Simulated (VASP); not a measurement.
# P in VASP: a series of runs, part 2 of 3

VASP 6.6.1.

## Step 4: Electric field gradients, PBE

The input, INCAR:

```
SYSTEM = P
ALGO = Normal ; EDIFF = 1E-8
ENCUT = 400 ; GGA = PE
GGA_COMPAT = .FALSE. ; ISIF = 2
ISMEAR = -1 ; LASPH = .TRUE.
LCHARG = .FALSE. ; LEFG = .TRUE.
LREAL = .FALSE. ; LWAVE = .FALSE.
NBANDS = 8 ; NELM = 120
PREC = Accurate ; SIGMA = 0.03
```

The input, KPOINTS:

```
k-points
0
G
  11 11 11
  0 0 0
```

The input, POSCAR:

```
P
1.0
    2.4463354221      0.0000000000      0.0000000000
    0.0000000000      2.4463354221      0.0000000000
    0.0000000000      0.0000000000      2.4463354221
P
1
Direct
    0.0000000000      0.0000000000      0.0000000000
```

Potentials or basis: VASP PAW PBE potentials, release 64 (P).

Launch:

```bash
$ cat potpaw_PBE.64/P/POTCAR > POTCAR
$ mpirun -np 1 vasp_std > vasp.out
```

OUTCAR:

```text
SYSTEM = P
   EDIFF = 1E-8
   ENCUT = 400
   GGA = PE
   ISIF = 2
   ISMEAR = -1
   LASPH = .TRUE.
   LREAL = .FALSE.
   NELM = 120
   PREC = Accurate

 ion  position               nearest neighbor table
   1  0.000  0.000  0.000-

  LATTYP: Found a simple cubic cell.
 ALAT       =     2.4463354221

  Lattice vectors:

 A1 = (   2.4463354221,   0.0000000000,   0.0000000000)
 A2 = (   0.0000000000,   2.4463354221,   0.0000000000)
 A3 = (   0.0000000000,   0.0000000000,   2.4463354221)

Analysis of symmetry for initial positions (statically):
=====================================================================
 Subroutine PRICEL returns:
 Original cell was already a primitive cell.

 Routine SETGRP: Setting up the symmetry group for a
 simple cubic supercell.

 Subroutine GETGRP returns: Found 48 space group operations
 (whereof 48 operations were pure point group operations)
 out of a pool of 48 trial point group operations.

The static configuration has the point symmetry O_h .

Analysis of symmetry for dynamics (positions and initial velocities):
=====================================================================
 Subroutine PRICEL returns:
 Original cell was already a primitive cell.

 Routine SETGRP: Setting up the symmetry group for a
 simple cubic supercell.

 Subroutine GETGRP returns: Found 48 space group operations
 (whereof 48 operations were pure point group operations)
 out of a pool of 48 trial point group operations.

The dynamic configuration has the point symmetry O_h .

 Subroutine INISYM returns: Found 48 space group operations
 (whereof 48 operations are pure point group operations),
 and found     1 'primitive' translations

----------------------------------------------------------------------------------------

                                     Primitive cell

  volume of cell :      14.6402

  direct lattice vectors                    reciprocal lattice vectors
     2.446335422  0.000000000  0.000000000     0.408774688  0.000000000  0.000000000
     0.000000000  2.446335422  0.000000000     0.000000000  0.408774688  0.000000000
     0.000000000  0.000000000  2.446335422     0.000000000  0.000000000  0.408774688

  length of vectors
     2.446335422  2.446335422  2.446335422     0.408774688  0.408774688  0.408774688

  position of ions in fractional coordinates (direct lattice)
     0.000000000  0.000000000  0.000000000

  ion indices of the primitive-cell ions
   primitive index   ion index
                 1           1

----------------------------------------------------------------------------------------

 KPOINTS: k-points

Automatic generation of k-mesh.
 Grid dimensions read from file:
 generate k-points for:   11   11   11

 Generating k-lattice:

  Cartesian coordinates                     Fractional coordinates (reciprocal lattice)
[... 65 lines left out ...]
   NFREE  =      0    steps in history (QN), initial steepest desc. (CG)
   ISIF   =      2    stress and relaxation
   ISYM   =      2    0-nonsym 1-usesym 2-fastsym
   POTIM  = 0.5000    time-step for ionic-motion
   TEBEG  =    0.0;   TEEND  =   0.0 temperature during run
   PSTRESS=    0.0 pullay stress
   NELECT =       5.0000    total number of electrons
   NUPDOWN=      -1.0000    fix difference up-down
   EMIN   =  10.00;   EMAX   =-10.00  energy-range for DOS
   EFERMI =   0.00;   METHOD = LEGACY
   ISMEAR =    -1;   SIGMA  =   0.03  broadening in eV -4-tet -1-fermi 0-gaus
   EFERMI_NEDOS =   21; number of points for ismear=-14 and -15
   IALGO  =     38    algorithm
   IMIX   =      4    mixing-type and parameters
     AMIX     =   0.40;   BMIX     =  1.00
     AMIX_MAG =   1.60;   BMIX_MAG =  1.00
  volume/ion in A,a.u.               =      14.64        98.80
  Fermi-wavevector in a.u.,A,eV,Ry     =   1.144324  2.162458 17.816507  1.309476
  Thomas-Fermi vector in A             =   2.281016
   LORBIT       =      0    0 simple, 1 ext, 2 COOP (PROOUT), +10 PAW based schemes
   GGA     = PE    functional components
   LHFCALC =     F    Hartree Fock is set to
   AEXX    =    0.0000 exact exchange contribution
   IVDW    =     0    specifies the selected vdW correction
   LEPSILON=     F    determine dielectric tensor
   LRPA    =     F    only Hartree local field effects (RPA)
 non-spin polarized calculation
  energy-cutoff  :      400.00
  volume of cell :       14.64
 maximum number of plane-waves:       285
 NGX is ok and might be reduce to    16
   NGX =  7   NGY =  7   NGZ =  7

 number of electron       5.0000003 magnetization

 Free energy of the ion-electron system (eV)
  ---------------------------------------------------
  ext. energy  EPLUGINS =         0.00000000
  ---------------------------------------------------
  free energy    TOTEN  =        -5.26074891 eV

  energy without entropy =       -5.25965347  energy(sigma->0) =       -5.26020119

 E-fermi :   9.4312     XC(G=0): -11.2548

 val. band max:        9.3231673084   @ k =   0.4545   0.2727   0.0909
 cond. band min:       9.4328635647   @ k =   0.1818   0.1818   0.1818
 fundamental gap:      0.1096962563
 Fermi energy:         9.4312452353

 k-point     1 :       0.0000    0.0000    0.0000
  band No.  band energies     occupation
      1      -6.8790      2.00000
      2      14.5548      0.00000
      3      14.5548      0.00000
      4      14.5548      0.00000
      5      16.3789      0.00000
      6      16.3789      0.00000
      7      23.7850      0.00000
      8      33.9221      0.00000
[... 243 lines left out ...]
 k-point    24 :       0.2727    0.0909    0.0909
  band No.  band energies     occupation
      1      -4.8509      2.00000
      2       6.1039      2.00000
      3      13.0003      0.00000
      4      14.4629      0.00000
      5      21.0589      0.00000
      6      23.7219      0.00000
      7      25.6400      0.00000
      8      26.1636      0.00000

 [... further k-points ...]

------------------------ aborting loop because EDIFF is reached ----------------------------------------

  FORCE on cell =-STRESS in cart. coord.  units (eV):
  Direction    XX          YY          ZZ          XY          YZ          ZX
  --------------------------------------------------------------------------------------
  -------------------------------------------------------------------------------------
  Total        0.0064281      0.0064281      0.0064281     -0.0000000     -0.0000000      0.0000000
  in kB        0.7034690      0.7034690      0.7034690     -0.0000000     -0.0000000      0.0000000
  external PRESSURE =       0.7034690 kB  Pullay stress =       0.0000000 kB

 VOLUME and BASIS-vectors are now :
 -----------------------------------------------------------------------------
  energy-cutoff  :      400.00
  volume of cell :       14.64
      direct lattice vectors                 reciprocal lattice vectors
     2.446335422  0.000000000  0.000000000     0.408774688  0.000000000  0.000000000
     0.000000000  2.446335422  0.000000000     0.000000000  0.408774688  0.000000000
     0.000000000  0.000000000  2.446335422     0.000000000  0.000000000  0.408774688

 POSITION                                       TOTAL-FORCE (eV/Angst)
 -----------------------------------------------------------------------------------
      0.00000      0.00000      0.00000         0.000000      0.000000      0.000000
 -----------------------------------------------------------------------------------
    total drift:                                0.000000      0.000000      0.000000

  FREE ENERGIE OF THE ION-ELECTRON SYSTEM (eV)
  ---------------------------------------------------
  free  energy   TOTEN  =        -5.2607489114 eV

  energy  without entropy=       -5.2596534697  energy(sigma->0) =       -5.26020119

 Electric field gradients (V/A^2)
---------------------------------------------------------------------
 ion       V_xx      V_yy      V_zz      V_xy      V_xz      V_yz
---------------------------------------------------------------------
   1      -0.000    -0.000    -0.000    -0.000    -0.000     0.000
---------------------------------------------------------------------

 Electric field gradients after diagonalization (V/A^2)
 (convention: |V_zz| > |V_xx| > |V_yy|)
----------------------------------------------------------------------
 ion       V_xx      V_yy      V_zz     asymmetry (V_yy - V_xx)/ V_zz
----------------------------------------------------------------------
   1      -0.000    -0.000    -0.000      -0.074
----------------------------------------------------------------------

           NMR quadrupolar parameters

 Cq : quadrupolar parameter    Cq=e*Q*V_zz/h
 eta: asymmetry parameters     (V_yy - V_xx)/ V_zz
 Q  : nuclear electric quadrupole moment in mb (millibarn)
----------------------------------------------------------------------
 ion       Cq(MHz)       eta       Q (mb)
----------------------------------------------------------------------
   1      -0.000      -0.074       1.000
----------------------------------------------------------------------
```

OSZICAR:

```text
N       E                     dE             d eps       ncg     rms          rms(c)
DAV:   1    -0.132853011775E+01   -0.13285E+01   -0.17910E+03   968   0.362E+02
DAV:   2    -0.522902805162E+01   -0.39005E+01   -0.38183E+01  1344   0.414E+01
DAV:   3    -0.525747012763E+01   -0.28442E-01   -0.28437E-01   960   0.376E+00
DAV:   4    -0.525751375585E+01   -0.43628E-04   -0.43630E-04  1464   0.159E-01
DAV:   5    -0.525751378487E+01   -0.29024E-07   -0.27630E-07   960   0.229E-03    0.461E+00
DAV:   6    -0.525919043691E+01   -0.16767E-02   -0.47300E-04  1224   0.208E-01    0.273E+00
DAV:   7    -0.526064818379E+01   -0.14577E-02   -0.15298E-03  1024   0.355E-01    0.113E-01
DAV:   8    -0.526074469159E+01   -0.96508E-04   -0.83778E-05  1192   0.705E-02    0.738E-03
DAV:   9    -0.526074859190E+01   -0.39003E-05   -0.26745E-06  1232   0.127E-02    0.267E-03
DAV:  10    -0.526074886438E+01   -0.27248E-06   -0.72330E-07  1136   0.606E-03    0.423E-04
DAV:  11    -0.526074889057E+01   -0.26183E-07   -0.29634E-09  1128   0.422E-04    0.150E-04
DAV:  12    -0.526074891189E+01   -0.21321E-07   -0.52873E-10   672   0.161E-04    0.682E-05
DAV:  13    -0.526074891135E+01    0.53535E-09   -0.12627E-11   552   0.298E-05
   1 F= -.52607489E+01 E0= -.52602012E+01  d E =-.109544E-02
```

stdout:

```text
POSCAR found type information on POSCAR P
 POSCAR found :  1 types and       1 ions
 scaLAPACK will be used
 LDA part: xc-table for (Slater+PW92), standard interpolation
 POSCAR, INCAR and KPOINTS ok, starting setup
 FFT: planning ... GRIDC
 FFT: planning ... GRID_SOFT
 FFT: planning ... GRID
 WAVECAR not read
 entering main loop
ion   1
```

It took 2.8 s on 1 thread of Intel Xeon 8259CL, shared host; peak memory 0.11 GiB.

Results:

* Free energy: -5.2607 eV
* Pressure: 0.1 GPa

Caveat: without QUAD_EFG the Cq values of the log hold for a quadrupole moment of 1 mb, not for the nuclei.

## Step 5: Electric field gradients, PBE

The input, INCAR:

```
ALGO = Normal
EDIFF = 1E-8
ENCUT = 400
GGA = PE
GGA_COMPAT = F
ISIF = 2
ISMEAR = -1
LASPH = T
LCHARG = F
LEFG = T
LREAL = F
LWAVE = F
NBANDS = 8
NELM = 120
PREC = Accurate
SIGMA = 0.03
```

The input, KPOINTS:

```
k-points
0
Gamma
  21 21 21
```

POSCAR is that of step 4.

Potentials or basis: VASP PAW PBE potentials, release 64 (P).

Launch:

```bash
$ cat potpaw_PBE.64/P/POTCAR > POTCAR
$ mpirun -np 1 vasp_std > vasp.out
```

OUTCAR:

```text
EDIFF = 1E-8
   ENCUT = 400
   GGA = PE
   ISIF = 2
   ISMEAR = -1
   LASPH = T
   LREAL = F
   NELM = 120
   PREC = Accurate

 ion  position               nearest neighbor table
   1  0.000  0.000  0.000-

  LATTYP: Found a simple cubic cell.
 ALAT       =     2.4463354221

  Lattice vectors:

 A1 = (   2.4463354221,   0.0000000000,   0.0000000000)
 A2 = (   0.0000000000,   2.4463354221,   0.0000000000)
 A3 = (   0.0000000000,   0.0000000000,   2.4463354221)
[... 469 lines left out ...]
    total drift:                               -0.000000      0.000000     -0.000000

  FREE ENERGIE OF THE ION-ELECTRON SYSTEM (eV)
  ---------------------------------------------------
  free  energy   TOTEN  =        -5.2792953929 eV

  energy  without entropy=       -5.2787234355  energy(sigma->0) =       -5.27900941

 Electric field gradients (V/A^2)
---------------------------------------------------------------------
 ion       V_xx      V_yy      V_zz      V_xy      V_xz      V_yz
---------------------------------------------------------------------
   1      -0.000     0.000     0.000    -0.000    -0.000    -0.000
---------------------------------------------------------------------

 Electric field gradients after diagonalization (V/A^2)
 (convention: |V_zz| > |V_xx| > |V_yy|)
----------------------------------------------------------------------
 ion       V_xx      V_yy      V_zz     asymmetry (V_yy - V_xx)/ V_zz
----------------------------------------------------------------------
   1       0.000    -0.000     0.000      -0.148
----------------------------------------------------------------------

           NMR quadrupolar parameters

 Cq : quadrupolar parameter    Cq=e*Q*V_zz/h
 eta: asymmetry parameters     (V_yy - V_xx)/ V_zz
 Q  : nuclear electric quadrupole moment in mb (millibarn)
----------------------------------------------------------------------
 ion       Cq(MHz)       eta       Q (mb)
----------------------------------------------------------------------
   1       0.000      -0.148       1.000
----------------------------------------------------------------------
```

stdout:

```text
POSCAR found type information on POSCAR P
 POSCAR found :  1 types and       1 ions
 scaLAPACK will be used
 LDA part: xc-table for (Slater+PW92), standard interpolation
 POSCAR, INCAR and KPOINTS ok, starting setup
 FFT: planning ... GRIDC
 FFT: planning ... GRID_SOFT
 FFT: planning ... GRID
 WAVECAR not read
 entering main loop
ion   1
```

Run time: 15 s. Hardware: 1 thread of Intel Xeon 8259CL, shared host; peak memory 0.12 GiB.

Results:

* Free energy: -5.2793 eV
* Pressure: 0.0 GPa

Caveat: without QUAD_EFG the Cq values of the log hold for a quadrupole moment of 1 mb, not for the nuclei.

(Part 2 of 3 ends here.)
